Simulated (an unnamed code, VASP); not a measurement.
**One calculation of Fe, two programs**

```
CELL_PARAMETERS angstrom
4.07045 0.00000 0.00000
-2.03522 3.52511 0.00000
0.00000 0.00000 2.30956
ATOMIC_POSITIONS crystal
Fe 0.00000 0.00000 0.00000
Fe 0.33333 0.66667 0.50000
Fe 0.66667 0.33333 0.50000
```

Alike in both runs: task single point; functional BLYP; k mesh 10 × 10 × 15; occupations fermi-dirac, width 0.05 eV; collinear spin.

|  | VASP | unnamed code |
| --- | --- | --- |
| version | VASP 6.6.1 | unnamed code |
| potentials or method | VASP PAW PBE potentials, release 64 (Fe) | plane waves (420 eV) with PAW, scalar-relativistic |
| plane-wave cutoff (eV) | 520 | 420 |
| valence electrons in the cell | 24 | 48 |

```csv
,VASP,unnamed code,unnamed code less VASP
pressure (GPa),5.2,21.3,+16.12
"traceless stress, the component that is largest in VASP (GPa)",11.83,2.62,-9.211
net moment per atom (μB),1.18,2.16,+0.976
size of the moment on the site where the two differ most (μB),0.65,2.38,+1.730
```

The net moments are unlike, so the other rows may belong to different states. VASP's potentials were made for PBE, not for BLYP. Site moments also hang on the region over which each program counts them. VASP's potentials hold 24 valence electrons a cell and the unnamed code's 48, so a difference there can come from the potentials and not from the codes.

Cost of the runs:

- unnamed code: 17 s of wall time on 2 threads of an Arm Neoverse V1.

Each run was timed once on a host shared with other jobs, which can slow it. A run may also have computed things that aren't shown. The unnamed code was a development build.
